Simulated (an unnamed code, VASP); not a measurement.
**Si2Br3 in VASP and in the unnamed code**

```
Si Br
1.0
     7.29370    0.00000    0.00000
    -3.64685    6.31653    0.00000
     0.00000    0.00000    3.77333
Si Br
2 3
Direct
  0.33333 0.66667 0.50044
  0.66667 0.33333 0.49956
  0.50000 0.00000 0.00000
  0.00000 0.50000 0.00000
  0.50000 0.50000 0.00000
```

Alike in both runs: functional PBE; k mesh 6 × 6 × 2; occupations gaussian, width 0.1 eV; no spin polarisation.

The unnamed code relaxed the structure, and its values are those at the end. VASP's run is a single point on that final structure, the one shown.

```csv
,VASP,unnamed code
version,VASP 6.6.1,unnamed code
potentials or method,"VASP PAW PBE potentials, release 64 (Si, Br)","scalar-relativistic, plane waves, PAW"
plane-wave cutoff (eV),520,420
valence electrons in the cell,29,29
```

|  | VASP | unnamed code | unnamed code less VASP |
| --- | --- | --- | --- |
| gap on the k mesh at the Fermi level (eV) | none | none | - |
| pressure (GPa) | 0.1 | 0.1 | 0.00 |

A gap of «none» marks a metal or a gap that the smearing closes.

The k mesh is coarse, so the values compare programs but aren't converged.

Cost of the runs:

- unnamed code: 182 s of wall time on 1 thread of an Intel Xeon at 2.5 GHz (Skylake/Cascade Lake), started by `dft run input.yaml --threads 1 --pin off --max-ram 2560MiB --backend cpu --events-out ev --progress --plain --runs-dir out`.

Each run was timed once on a shared host, so it is rough. The unnamed code's time covers its whole relaxation, of 32 steps. The unnamed code was a development build. These times show the scale of the cost.
